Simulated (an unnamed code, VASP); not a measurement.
Zn3Cl2: VASP beside the unnamed code

```
Zn Cl
1.0
     1.81085    1.04550    8.39422
    -1.81085    1.04550    8.39422
     0.00000   -2.09099    8.39422
Zn Cl
3 2
Direct
  0.00000 0.00000 0.00000
  0.20950 0.20950 0.20950
  0.79050 0.79050 0.79050
  0.40000 0.40000 0.40000
  0.60000 0.60000 0.60000
```

Alike in both runs: task single point; functional PBE; k mesh 6 × 6 × 6; occupations gaussian, width 0.1 eV; no spin polarisation.

```csv
,VASP,unnamed code
version,VASP 6.6.1,unnamed code
potentials or method,"VASP PAW PBE potentials, release 64 (Zn, Cl)","scalar-relativistic, plane waves, PAW"
plane-wave cutoff (eV),520,420
valence electrons in the cell,50,50
```

The unnamed code gave:

```
gap on the k mesh at the Fermi level (eV)                     : none
pressure (GPa)                                                : 6.2
traceless stress, the component that is largest in VASP (GPa) : 0.89
rms of the force components (eV/Å)                            : 0.612
```

**Question.** Estimate VASP's values.

**Answer.** gap on the k mesh at the Fermi level (eV): none; pressure (GPa): 6.4; traceless stress, the component that is largest in VASP (GPa): 0.94; rms of the force components (eV/Å): 0.616.

Atom by atom the forces differ by 0.005 eV/Å (rms over components). A gap of «none» marks a metal or a gap that the smearing closes.

Cost of the runs:

|  | VASP | unnamed code |
| --- | --- | --- |
| wall time | not given | 7.6 s |
| run on | 1 core | 1 thread |
| processor | Intel Xeon Platinum 8488C (Sapphire Rapids) | Intel Xeon Platinum 8259CL (Skylake/Cascade Lake) |
| launch command | `mpirun -np 1 vasp_std > vasp.out` | `dft run input.yaml --threads 1 --pin off --max-ram 2560MiB --backend cpu --events-out ev --progress --plain --runs-dir out` |

Each time is that of a single run on a shared host, so it is rough. A time includes anything else that the run computed. The unnamed code was a development build. These times show the scale of the cost.
